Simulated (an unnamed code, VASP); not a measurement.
## Two plane-wave programs on SnO

```
CELL_PARAMETERS angstrom
3.94429 0.00000 0.00000
0.00000 3.94429 0.00000
0.00000 0.00000 4.62141
ATOMIC_POSITIONS crystal
Sn 0.00000 0.50000 0.23647
Sn 0.50000 0.00000 0.76353
O 0.50000 0.50000 0.00000
O 0.00000 0.00000 0.00000
```

Change from the starting cell: epitaxial_xy strain +4.0%.

Alike in both runs: task single point; functional r2SCAN; k mesh 6 × 6 × 6; no spin polarisation.

|  | VASP | unnamed code |
| --- | --- | --- |
| version | VASP 6.6.1 | unnamed code |
| potentials or method | VASP PAW PBE potentials, release 64 (Sn_d, O) | plane waves, PAW |
| plane-wave cutoff (eV) | 520 | 500 |
| occupations | gaussian, width 0.01 eV | fixed |
| valence electrons in the cell | 40 | 40 |

```csv
,VASP,unnamed code,unnamed code less VASP
gap on the k mesh at the Fermi level (eV),0.75,0.74,-0.003
pressure (GPa),-2.8,-3.3,-0.52
"traceless stress, the component that is largest in VASP (GPa)",4.33,4.44,+0.120
rms of the force components (eV/Å),0.044,0.008,-0.0359
```

VASP's potentials were made for PBE, not for r2SCAN. Atom by atom the forces differ by 0.051 eV/Å (rms over components).

Time and hardware:

- unnamed code: 4.5 s of wall time on 2 threads of an AMD EPYC 7R13 (Zen 3), started by `dft run input.yaml --threads 2 --pin off --max-ram 29491MiB --backend cpu --events-out ev --progress --plain --runs-dir out`.

Each time is that of a single run on a host shared with other jobs, which can slow it. A time includes anything else that the run computed. The unnamed code was a development build.
